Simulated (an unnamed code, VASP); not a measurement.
# Al2Pt in VASP and in the unnamed code

```
CELL_PARAMETERS angstrom
4.75894 0.00000 0.00000
0.00000 4.75894 0.00000
0.00000 0.00000 5.31545
ATOMIC_POSITIONS crystal
Al 0.00000 0.50000 0.00000
Al 0.50000 0.00000 0.50000
Al 0.00000 0.00000 0.75000
Al 0.00000 0.00000 0.25000
Pt 0.50000 0.50000 0.00000
Pt 0.50000 0.50000 0.50000
```

Alike in both runs: functional PBE; k mesh 4 × 4 × 4; occupations gaussian, width 0.2 eV; no spin polarisation.

The unnamed code relaxed the structure, and its values are those at the end. VASP's run is a single point on that final structure, the one shown.

|  | VASP | unnamed code |
| --- | --- | --- |
| version | VASP 6.6.1 | unnamed code |
| potentials or method | VASP PAW PBE potentials, release 64 (Al, Pt) | scalar-relativistic, plane waves, PAW |
| plane-wave cutoff (eV) | 500 | 420 |
| valence electrons in the cell | 32 | 48 |

The unnamed code gave:

| Item | Value |
| --- | --- |
| gap on the k mesh at the Fermi level (eV) | none |
| pressure (GPa) | 0.4 |

Task: Estimate VASP's values.

Result: gap on the k mesh at the Fermi level (eV): none; pressure (GPa): 0.3.

A gap of «none» marks a metal or a gap that the smearing closes. The functional is the same, so the differences come from potentials, cutoffs and numerics. VASP's potentials hold 32 valence electrons a cell and the unnamed code's 48, so a difference there can come from the potentials and not from the codes.

Neither program's run includes spin-orbit coupling.

Run times:

|  | VASP | unnamed code |
| --- | --- | --- |
| wall time | not given | 7.9 s |
| run on | 1 core | 1 thread |
| processor | Intel Xeon 8259CL | AMD EPYC 9R45 (Zen 5) |
| launch command | `mpirun -np 1 vasp_std > vasp.out` | `dft run input.yaml --threads 1 --pin off --max-ram 2560MiB --backend cpu --events-out ev --progress --plain --runs-dir out` |

Each run was timed once on a host shared with other jobs, which can slow it. The unnamed code's time covers its whole relaxation, of 6 steps. The unnamed code was a development build.
